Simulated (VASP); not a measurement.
# Ni (R-3m) in VASP: single point with LDA

Aim: the single point of Ni with LDA.

Everything below comes from runs of VASP 6.6.1. Logs are shortened: lines on timing, memory, paths and dates and some standing lists are left out, and cuts for length are marked.

## Step 1: The cell of the first run

Symmetry: R-3m, No. 166, trigonal system. The conventional cell has a = 2.488 Å, b = 2.488 Å, c = 6.186 Å, α = 90.00°, β = 90.00°, γ = 120.00°. Ni (site symmetry -3m) has 12 Ni at 2.49 to 2.51 Å within 3.3 Å.

## Step 2: Single point, LDA, collinear spin, ferromagnetic start (equal xy, yz and zx shear strains of +1 %)

INCAR reads:

```
  PREC = Accurate
  ENCUT = 600
  EDIFF = 1E-6
  ISMEAR = -1
  SIGMA = 0.05
  LREAL = F
  LASPH = T
  NELM = 200
  ALGO = Normal
  ISIF = 2
  LWAVE = F
  LCHARG = F
  ISPIN = 2
  MAGMOM = 1.5
  LORBIT = 11
  LMAXMIX = 4
  NBANDS = 15
  GGA_COMPAT = F
```

KPOINTS reads:

```
regular mesh
0
Gamma
  20 20 20
```

POSCAR reads:

```
Ni
1.0
    0.0176795000      1.7767897500      1.7767897500
    1.7767897500      0.0176795000      1.7767897500
    1.7767897500      1.7767897500      0.0176795000
Ni
1
Direct
    0.0000000000      0.0000000000      0.0000000000
```

Potentials or basis: VASP PAW LDA potentials, release 64 (Ni).

Started as:

```
> cat potpaw_LDA.64/Ni/POTCAR > POTCAR
> mpirun -np 1 vasp_std > vasp.out
```

OUTCAR:

```text
PREC = Accurate
   ENCUT = 600
   EDIFF = 1E-6
   ISMEAR = -1
   LREAL = F
   LASPH = T
   NELM = 200
   ISIF = 2
   ISPIN = 2
   LORBIT = 11

 ion  position               nearest neighbor table
   1  0.000  0.000  0.000-

  LATTYP: Found a trigonal (rhomboedric) cell.
 ALAT       =     2.5128223567
 COS(alpha) =     0.5099250056

  Lattice vectors:

 A1 = (   0.0176795000,   1.7767897500,   1.7767897500)
 A2 = (   1.7767897500,   0.0176795000,   1.7767897500)
 A3 = (   1.7767897500,   1.7767897500,   0.0176795000)

Analysis of symmetry for initial positions (statically):
=====================================================================
 Subroutine PRICEL returns:
 Original cell was already a primitive cell.

 Routine SETGRP: Setting up the symmetry group for a
 trigonal (rhombohedral) supercell.

 Subroutine GETGRP returns: Found 12 space group operations
 (whereof 12 operations were pure point group operations)
 out of a pool of 12 trial point group operations.

The static configuration has the point symmetry D_3d.

Analysis of symmetry for dynamics (positions and initial velocities):
=====================================================================
 Subroutine PRICEL returns:
 Original cell was already a primitive cell.

 Routine SETGRP: Setting up the symmetry group for a
 trigonal (rhombohedral) supercell.

 Subroutine GETGRP returns: Found 12 space group operations
 (whereof 12 operations were pure point group operations)
 out of a pool of 12 trial point group operations.

The dynamic configuration has the point symmetry D_3d.

Analysis of structural, dynamic, and magnetic symmetry:
=====================================================================
 Subroutine PRICEL returns:
 Original cell was already a primitive cell.

 Routine SETGRP: Setting up the symmetry group for a
 trigonal (rhombohedral) supercell.

 Subroutine GETGRP returns: Found 12 space group operations
 (whereof 12 operations were pure point group operations)
 out of a pool of 12 trial point group operations.

The overall configuration has the point symmetry D_3d.

 Subroutine INISYM returns: Found 12 space group operations
 (whereof 12 operations are pure point group operations),
 and found     1 'primitive' translations

----------------------------------------------------------------------------------------

                                     Primitive cell

  volume of cell :      11.0511

  direct lattice vectors                    reciprocal lattice vectors
     0.017679500  1.776789750  1.776789750    -0.285641703  0.282827499  0.282827499
     1.776789750  0.017679500  1.776789750     0.282827499 -0.285641703  0.282827499
     1.776789750  1.776789750  0.017679500     0.282827499  0.282827499 -0.285641703

  length of vectors
     2.512822357  2.512822357  2.512822357     0.491501751  0.491501751  0.491501751

  position of ions in fractional coordinates (direct lattice)
     0.000000000  0.000000000  0.000000000

  ion indices of the primitive-cell ions
   primitive index   ion index
                 1           1

----------------------------------------------------------------------------------------

 KPOINTS: regular mesh

Automatic generation of k-mesh.
 Grid dimensions read from file:
 generate k-points for:   20   20   20

 Generating k-lattice:

  Cartesian coordinates                     Fractional coordinates (reciprocal lattice)
    -0.014282085  0.014141375  0.014141375     0.050000000  0.000000000  0.000000000
     0.014141375 -0.014282085  0.014141375     0.000000000  0.050000000  0.000000000
     0.014141375  0.014141375 -0.014282085     0.000000000  0.000000000  0.050000000

  Length of vectors
     0.024575088  0.024575088  0.024575088

  Shift w.r.t. Gamma in fractional coordinates (k-lattice)
     0.000000000  0.000000000  0.000000000

 Subroutine IBZKPT returns following result:
 ===========================================

 Found    781 irreducible k-points:

 Following reciprocal coordinates:
            Coordinates               Weight
  0.000000  0.000000  0.000000      1.000000
  0.050000  0.000000  0.000000      6.000000
  0.100000 -0.000000 -0.000000      6.000000
  0.150000 -0.000000 -0.000000      6.000000
  0.200000 -0.000000 -0.000000      6.000000
  0.250000  0.000000  0.000000      6.000000
[... 16 lines left out ...]
 -0.400000  0.050000 -0.000000     12.000000
 -0.350000  0.050000 -0.000000     12.000000
 [... further k-points ...]
   k-points           NKPTS =    781   k-points in BZ     NKDIM =    781   number of bands    NBANDS=     15
   number of dos      NEDOS =    301   number of ions     NIONS =      1
   total plane-waves  NPLWV =   8000
   dimension x,y,z NGX =    20 NGY =   20 NGZ =   20
   dimension x,y,z NGXF=    40 NGYF=   40 NGZF=   40
   ions per type =               1
   NGX,Y,Z   is equivalent  to a cutoff of  13.23, 13.23, 13.23 a.u.
   NGXF,Y,Z  is equivalent  to a cutoff of  26.46, 26.46, 26.46 a.u.
 SYSTEM =  unknown system
   PREC   = accura    normal or accurate (medium, high low for compatibility)
   ISTART =      0    job   : 0-new  1-cont  2-samecut
   ICHARG =      2    charge: 1-file 2-atom 10-const
   ISPIN  =      2    spin polarized calculation?
   LNONCOLLINEAR =      F non collinear calculations
   LSORBIT =      F    spin-orbit coupling
   LASPH  =      T    aspherical Exc in radial PAW
   ENCUT  =  600.0 eV  44.10 Ry    6.64 a.u.   5.02  5.02  5.02*2*pi/ulx,y,z
   NELM   =    200;   NELMIN=  2; NELMDL= -5     # of ELM steps
   EDIFF  = 0.1E-05   stopping-criterion for ELM
   LREAL  =      F    real-space projection
   EDIFFG = 0.1E-04   stopping-criterion for IOM
   NSW    =      0    number of steps for IOM
   IBRION =     -1    ionic relax: 0-MD 1-quasi-New 2-CG
   NFREE  =      0    steps in history (QN), initial steepest desc. (CG)
   ISIF   =      2    stress and relaxation
   ISYM   =      2    0-nonsym 1-usesym 2-fastsym
   POTIM  = 0.5000    time-step for ionic-motion
   TEBEG  =    0.0;   TEEND  =   0.0 temperature during run
   PSTRESS=    0.0 pullay stress
   NELECT =      10.0000    total number of electrons
   NUPDOWN=      -1.0000    fix difference up-down
   EMIN   =  10.00;   EMAX   =-10.00  energy-range for DOS
   EFERMI =   0.00;   METHOD = LEGACY
   ISMEAR =    -1;   SIGMA  =   0.05  broadening in eV -4-tet -1-fermi 0-gaus
   EFERMI_NEDOS =   21; number of points for ismear=-14 and -15
   IALGO  =     38    algorithm
   IMIX   =      4    mixing-type and parameters
     AMIX     =   0.40;   BMIX     =  1.00
     AMIX_MAG =   1.60;   BMIX_MAG =  1.00
  volume/ion in A,a.u.               =      11.05        74.58
  Fermi-wavevector in a.u.,A,eV,Ry     =   1.583455  2.992296 34.114284  2.507329
  Thomas-Fermi vector in A             =   2.683223
   LORBIT       =     11    0 simple, 1 ext, 2 COOP (PROOUT), +10 PAW based schemes
   GGA     = CA    functional components
   LHFCALC =     F    Hartree Fock is set to
   AEXX    =    0.0000 exact exchange contribution
   IVDW    =     0    specifies the selected vdW correction
   LEPSILON=     F    determine dielectric tensor
   LRPA    =     F    only Hartree local field effects (RPA)
 spin polarized calculation
  energy-cutoff  :      600.00
  volume of cell :       11.05
 maximum number of plane-waves:       380
   NGX =  9   NGY =  9   NGZ =  9

 number of electron      10.0000008 magnetization       0.6108078

 Free energy of the ion-electron system (eV)
  ---------------------------------------------------
  ext. energy  EPLUGINS =         0.00000000
  ---------------------------------------------------
  free energy    TOTEN  =        -6.51728913 eV

  energy without entropy =       -6.50180092  energy(sigma->0) =       -6.50954503

 E-fermi :   8.7990     XC(G=0): -13.5197

 val. band max:        8.7977096386   @ k =   0.4000   0.4000   0.4000
 cond. band min:       8.7990311812   @ k =  -0.4500   0.4500   0.0000
 fundamental gap:      0.0013215425
 Fermi energy:         8.7989897986

 spin component 1

 k-point     1 :       0.0000    0.0000    0.0000
  band No.  band energies     occupation
      1      -0.0708      1.00000
      2       6.4290      1.00000
      3       6.5206      1.00000
      4       6.5206      1.00000
      5       7.6189      1.00000
      6       7.6189      1.00000
      7      32.4256      0.00000
      8      35.6244      0.00000
      9      36.3343      0.00000
     10      36.3343      0.00000
     11      38.5551      0.00000
     12      39.2129      0.00000
     13      39.2129      0.00000
     14      42.2523      0.00000
     15      47.8581      0.00000
[... 397 lines left out ...]
 k-point    24 :      -0.3500    0.0500   -0.0000
  band No.  band energies     occupation
      1       3.7577      1.00000
      2       6.5379      1.00000
      3       6.6379      1.00000
      4       6.7513      1.00000
      5       7.9539      1.00000
      6       8.3221      0.99993
      7      17.9491      0.00000
      8      30.4124      0.00000
      9      32.4567      0.00000
     10      34.1647      0.00000
     11      36.2927      0.00000
     12      38.1885      0.00000
     13      42.3846      0.00000
     14      48.6085      0.00000
     15      50.6528      0.00000

 [... further k-points ...]

 spin component 2

 k-point     1 :       0.0000    0.0000    0.0000
  band No.  band energies     occupation
      1      -0.0311      1.00000
      2       7.0483      1.00000
      3       7.1441      1.00000
      4       7.1441      1.00000
      5       8.1939      0.99999
      6       8.1939      0.99999
      7      32.4047      0.00000
      8      35.6761      0.00000
      9      36.3841      0.00000
     10      36.3841      0.00000
     11      38.7194      0.00000
     12      39.3728      0.00000
     13      39.3728      0.00000
     14      42.2252      0.00000
     15      48.0203      0.00000
[... 397 lines left out ...]
 k-point    24 :      -0.3500    0.0500   -0.0000
  band No.  band energies     occupation
      1       3.9859      1.00000
      2       7.0927      1.00000
      3       7.1085      1.00000
      4       7.2089      1.00000
      5       8.5938      0.98376
      6       8.9388      0.05753
      7      18.1969      0.00000
      8      30.4705      0.00000
      9      32.5176      0.00000
     10      34.2923      0.00000
     11      36.4099      0.00000
     12      38.2872      0.00000
     13      42.5091      0.00000
     14      48.7299      0.00000
     15      50.8836      0.00000

 [... further k-points ...]

------------------------ aborting loop because EDIFF is reached ----------------------------------------

  FORCE on cell =-STRESS in cart. coord.  units (eV):
  Direction    XX          YY          ZZ          XY          YZ          ZX
  --------------------------------------------------------------------------------------
  -------------------------------------------------------------------------------------
  Total       -1.3257304     -1.3257304     -1.3257304     -0.0765556     -0.0765556     -0.0765556
  in kB     -192.2021894   -192.2021894   -192.2021894    -11.0988969    -11.0988969    -11.0988969
  external PRESSURE =    -192.2021894 kB  Pullay stress =       0.0000000 kB

 VOLUME and BASIS-vectors are now :
 -----------------------------------------------------------------------------
  energy-cutoff  :      600.00
  volume of cell :       11.05
      direct lattice vectors                 reciprocal lattice vectors
     0.017679500  1.776789750  1.776789750    -0.285641703  0.282827499  0.282827499
     1.776789750  0.017679500  1.776789750     0.282827499 -0.285641703  0.282827499
     1.776789750  1.776789750  0.017679500     0.282827499  0.282827499 -0.285641703

 POSITION                                       TOTAL-FORCE (eV/Angst)
 -----------------------------------------------------------------------------------
      0.00000      0.00000      0.00000        -0.000000      0.000000      0.000000
 -----------------------------------------------------------------------------------
    total drift:                               -0.000000     -0.000000     -0.000000

  FREE ENERGIE OF THE ION-ELECTRON SYSTEM (eV)
  ---------------------------------------------------
  free  energy   TOTEN  =        -6.5172891327 eV

  energy  without entropy=       -6.5018009198  energy(sigma->0) =       -6.50954503

 total charge

# of ion       s       p       d       tot
------------------------------------------
    1        0.493   0.482   8.318   9.293

 magnetization (x)

# of ion       s       p       d       tot
------------------------------------------
    1       -0.005  -0.018   0.640   0.617
```

Wall time 4.3 min (1 thread of Oxide Virtual Turin-like, shared host); peak memory 0.28 GiB.

Results:

```yaml
Free_energy: -6.5173 eV
Pressure: -19.2 GPa
Net_moment: 0.61 μB per cell
Site_moments: Ni +0.62 μB
Valence_electrons_inside_the_program's_atomic_spheres: Ni 9.29
```

Caveat: the cell differs from its parent crystal (equal xy, yz and zx shear strains of +1 %); the cell stands under tension.
